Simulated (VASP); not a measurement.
# SiO2 in VASP: single point with PBE

Aim: the single point of SiO2 with PBE.

Program: VASP 6.6.1. These are calculated values, not measurements. Logs are shortened: lines on timing, memory, paths and dates and some standing lists are left out, and cuts for length are marked.

## Step 1: The cell of the first run

The cell holds a slab with vacuum, 12 atoms: a = 2.696 Å, b = 4.231 Å, c = 21.988 Å, α = 90.00°, β = 90.00°, γ = 90.00°.

## Step 2: Single point, PBE

File INCAR:

```
ALGO = Normal ; DIPOL = 0.5 0.5 0.500
EDIFF = 1E-6 ; ENCUT = 520
GGA = PE ; GGA_COMPAT = F
IDIPOL = 3 ; ISIF = 2
ISMEAR = 0 ; LASPH = T
LCHARG = F ; LDIPOL = T
LREAL = F ; LWAVE = F
NBANDS = 44 ; NELM = 120
NELMDL = -8 ; PREC = Accurate
SIGMA = 0.03
```

File KPOINTS:

```
k-points
0
Gamma
  10 6 1
```

File POSCAR:

```
SiO2
1.0
    2.6960927402      0.0000000000      0.0000000000
    0.0000000000      4.2309470342      0.0000000000
    0.0000000000      0.0000000000     21.9881087823
O Si
8 4
Direct
    0.0000000000      0.3517571642      0.3148276557
    0.0000000000      0.7104674444      0.3904455439
    0.5000000000      0.1925847495      0.4158825479
    0.5000000000      0.7943513255      0.4886155922
    0.0000000000      0.2943513252      0.5113844064
    0.0000000000      0.6925847516      0.5841174510
    0.5000000000      0.2104674476      0.6095544575
    0.5000000000      0.8517571587      0.6851723454
    0.5000000000      0.4648809774      0.3565883350
    0.0000000000     -0.0140416586      0.4516125098
    0.5000000000      0.4859583400      0.5483874899
    0.0000000000     -0.0351190254      0.6434116653
```

Potentials or basis: VASP PAW PBE potentials, release 64 (O, Si).

Command:

```sh
cat potpaw_PBE.64/O/POTCAR potpaw_PBE.64/Si/POTCAR > POTCAR
mpirun -np 1 vasp_std > vasp.out
```

OUTCAR:

```text
EDIFF = 1E-6
   ENCUT = 520
   GGA = PE
   ISIF = 2
   ISMEAR = 0
   LASPH = T
   LREAL = F
   NELM = 120
   NELMDL = -8
   PREC = Accurate

 ion  position               nearest neighbor table
   1  0.000  0.352  0.315-   9 1.70   9 1.70
   2  0.000  0.710  0.390-  10 1.78   9 1.86   9 1.86
   3  0.500  0.193  0.416-   9 1.74  10 1.79  10 1.79
   4  0.500  0.794  0.489-  10 1.77  10 1.77  11 1.85
   5  0.000  0.294  0.511-  11 1.77  11 1.77  10 1.85
   6  0.000  0.693  0.584-  12 1.74  11 1.79  11 1.79
   7  0.500  0.210  0.610-  11 1.78  12 1.86  12 1.86
   8  0.500  0.852  0.685-  12 1.70  12 1.70
   9  0.500  0.465  0.357-   1 1.70   1 1.70   3 1.74   2 1.86   2 1.86
  10  0.000  0.986  0.452-   4 1.77   4 1.77   2 1.78   3 1.79   3 1.79   5 1.85
  11  0.500  0.486  0.548-   5 1.77   5 1.77   7 1.78   6 1.79   6 1.79   4 1.85
  12  0.000  0.965  0.643-   8 1.70   8 1.70   6 1.74   7 1.86   7 1.86

  LATTYP: Found a simple orthorhombic cell.
 ALAT       =     2.6960927402
 B/A-ratio  =     1.5692883895
 C/A-ratio  =     8.1555461555

  Lattice vectors:

 A1 = (   2.6960927402,   0.0000000000,   0.0000000000)
 A2 = (   0.0000000000,   4.2309470342,   0.0000000000)
 A3 = (   0.0000000000,   0.0000000000,  21.9881087823)

Analysis of symmetry for initial positions (statically):
=====================================================================
 Subroutine PRICEL returns:
 Original cell was already a primitive cell.

 Routine SETGRP: Setting up the symmetry group for a
 simple orthorhombic supercell.

 Subroutine GETGRP returns: Found  4 space group operations
 (whereof  2 operations were pure point group operations)
 out of a pool of  8 trial point group operations.

The static configuration has the point symmetry C_1h.
 The point group associated with its full space group is C_2v.

Analysis of symmetry for dynamics (positions and initial velocities):
=====================================================================
 Subroutine PRICEL returns:
 Original cell was already a primitive cell.

 Routine SETGRP: Setting up the symmetry group for a
 simple orthorhombic supercell.

 Subroutine GETGRP returns: Found  4 space group operations
 (whereof  2 operations were pure point group operations)
 out of a pool of  8 trial point group operations.

The dynamic configuration has the point symmetry C_1h.
 The point group associated with its full space group is C_2v.

[... 132 lines left out ...]
   ISMEAR =     0;   SIGMA  =   0.03  broadening in eV -4-tet -1-fermi 0-gaus
   EFERMI_NEDOS =   21; number of points for ismear=-14 and -15
   IALGO  =     38    algorithm
   IMIX   =      4    mixing-type and parameters
     AMIX     =   0.40;   BMIX     =  1.00
     AMIX_MAG =   1.60;   BMIX_MAG =  1.00
  volume/ion in A,a.u.               =      20.90       141.05
  Fermi-wavevector in a.u.,A,eV,Ry     =   1.038360  1.962216 14.669693  1.078192
  Thomas-Fermi vector in A             =   2.172841
   LORBIT       =      0    0 simple, 1 ext, 2 COOP (PROOUT), +10 PAW based schemes
   GGA     = PE    functional components
   LHFCALC =     F    Hartree Fock is set to
   AEXX    =    0.0000 exact exchange contribution
   IVDW    =     0    specifies the selected vdW correction
   LEPSILON=     F    determine dielectric tensor
   LRPA    =     F    only Hartree local field effects (RPA)
 non-spin polarized calculation
 Gauss-broadening in eV      SIGMA  =   0.03
  energy-cutoff  :      520.00
  volume of cell :      250.82
 maximum number of plane-waves:      6793
   NGX = 11   NGY = 15   NGZ = 81

 number of electron      63.9999981 magnetization

 dipolmoment           0.000000      0.000000      0.000000 electrons x Angstroem

 Free energy of the ion-electron system (eV)
  ---------------------------------------------------
  ext. energy  EPLUGINS =         0.00000000
  ---------------------------------------------------
  free energy    TOTEN  =       -91.22656172 eV

  energy without entropy =      -91.22656172  energy(sigma->0) =      -91.22656172

 E-fermi :  -2.2342     XC(G=0):  -5.4113

 val. band max:       -2.4482601294   @ k =   0.0000   0.0000   0.0000
 cond. band min:       2.0936707673   @ k =   0.0000   0.0000   0.0000
 fundamental gap:      4.5419308967
 Fermi energy:        -2.2341755618

 k-point     1 :       0.0000    0.0000    0.0000
  band No.  band energies     occupation
      1     -24.1399      2.00000
      2     -23.2346      2.00000
      3     -21.9491      2.00000
      4     -20.9224      2.00000
      5     -20.8177      2.00000
      6     -20.6259      2.00000
[... 1117 lines left out ...]
     43      10.0989      0.00000
     44      10.0989      0.00000

------------------------ aborting loop because EDIFF is reached ----------------------------------------

 vacuum level on the upper side and lower side of the slab       (xc-potential included)        -0.107        -0.107

  FORCE on cell =-STRESS in cart. coord.  units (eV):
  Direction    XX          YY          ZZ          XY          YZ          ZX
  --------------------------------------------------------------------------------------
  -------------------------------------------------------------------------------------
  Total       -9.6361545      2.8622705      0.0508776      0.0000000      0.0000000      0.0000000
  in kB      -61.5536834     18.2835683      0.3249949      0.0000000      0.0000000      0.0000000
  external PRESSURE =     -14.3150401 kB  Pullay stress =       0.0000000 kB

 VOLUME and BASIS-vectors are now :
 -----------------------------------------------------------------------------
  energy-cutoff  :      520.00
  volume of cell :      250.82
      direct lattice vectors                 reciprocal lattice vectors
     2.696092740  0.000000000  0.000000000     0.370907122  0.000000000  0.000000000
     0.000000000  4.230947034  0.000000000     0.000000000  0.236353703  0.000000000
     0.000000000  0.000000000 21.988108782     0.000000000  0.000000000  0.045479127

 POSITION                                       TOTAL-FORCE (eV/Angst)
 -----------------------------------------------------------------------------------
      0.00000      1.48827      6.92246         0.000000     -0.015895     -0.038649
      0.00000      3.00595      8.58516         0.000000     -0.005293     -0.002051
      1.34805      0.81482      9.14447         0.000000      0.004474     -0.002950
      1.34805      3.36086     10.74373         0.000000     -0.016795      0.011111
      0.00000      1.24538     11.24438         0.000000     -0.016795     -0.011111
      0.00000      2.93029     12.84364         0.000000      0.004474      0.002950
      1.34805      0.89048     13.40295         0.000000     -0.005293      0.002051
      1.34805      3.60374     15.06564         0.000000     -0.015895      0.038649
      1.34805      1.96689      7.84070         0.000000      0.008840      0.008415
      0.00000      4.17154      9.93010         0.000000      0.024668      0.009556
      1.34805      2.05606     12.05800         0.000000      0.024668     -0.009556
      0.00000      4.08236     14.14741         0.000000      0.008840     -0.008415
 -----------------------------------------------------------------------------------
    total drift:                                0.000000     -0.000052      0.000059

  FREE ENERGIE OF THE ION-ELECTRON SYSTEM (eV)
  ---------------------------------------------------
  free  energy   TOTEN  =       -91.2265617151 eV

  energy  without entropy=      -91.2265617151  energy(sigma->0) =      -91.22656172

 vacuum level on the upper side and lower side of the slab         6.091         6.091
```

OSZICAR:

```text
N       E                     dE             d eps       ncg     rms          rms(c)
DAV:   1     0.551367186775E+03    0.55137E+03   -0.30524E+04  2120   0.126E+03
DAV:   2    -0.395195133767E+02   -0.59089E+03   -0.56128E+03  2840   0.316E+02
DAV:   3    -0.100270885055E+03   -0.60751E+02   -0.60296E+02  2648   0.109E+02
[... 19 lines left out ...]
DAV:  23    -0.912265550348E+02   -0.68829E-05   -0.12669E-07  1760   0.232E-03    0.320E-04
DAV:  24    -0.912265586045E+02   -0.35697E-05   -0.93563E-08  1712   0.139E-03    0.302E-04
DAV:  25    -0.912265603949E+02   -0.17904E-05   -0.33517E-08  1688   0.987E-04    0.150E-04
DAV:  26    -0.912265615701E+02   -0.11751E-05   -0.29464E-08  1644   0.584E-04    0.110E-04
DAV:  27    -0.912265617151E+02   -0.14502E-06   -0.75287E-09  1720   0.344E-04
   1 F= -.91226562E+02 E0= -.91226562E+02  d E =-.215820E-25
```

stdout:

```text
POSCAR found type information on POSCAR O Si
 POSCAR found :  2 types and      12 ions
 scaLAPACK will be used
 LDA part: xc-table for (Slater+PW92), standard interpolation
 POSCAR, INCAR and KPOINTS ok, starting setup
 FFT: planning ... GRIDC
 FFT: planning ... GRID_SOFT
 FFT: planning ... GRID
 WAVECAR not read
 entering main loop
```

It took 8.4 min on 1 thread of Oxide Virtual Turin-like, shared host; peak memory 0.37 GiB.

Results:

```
Free energy            : -91.2266 eV
Largest force          : 0.042 eV/Å
Band gap on the k mesh : 4.54 eV
```

Forces in eV/Å, atoms in the order of the input:
```
O    0.000 -0.016 -0.039
O    0.000 -0.005 -0.002
O    0.000  0.004 -0.003
O    0.000 -0.017  0.011
O    0.000 -0.017 -0.011
O    0.000  0.004  0.003
O    0.000 -0.005  0.002
O    0.000 -0.016  0.039
Si   0.000  0.009  0.008
Si   0.000  0.025  0.010
Si   0.000  0.025 -0.010
Si   0.000  0.009 -0.008
```
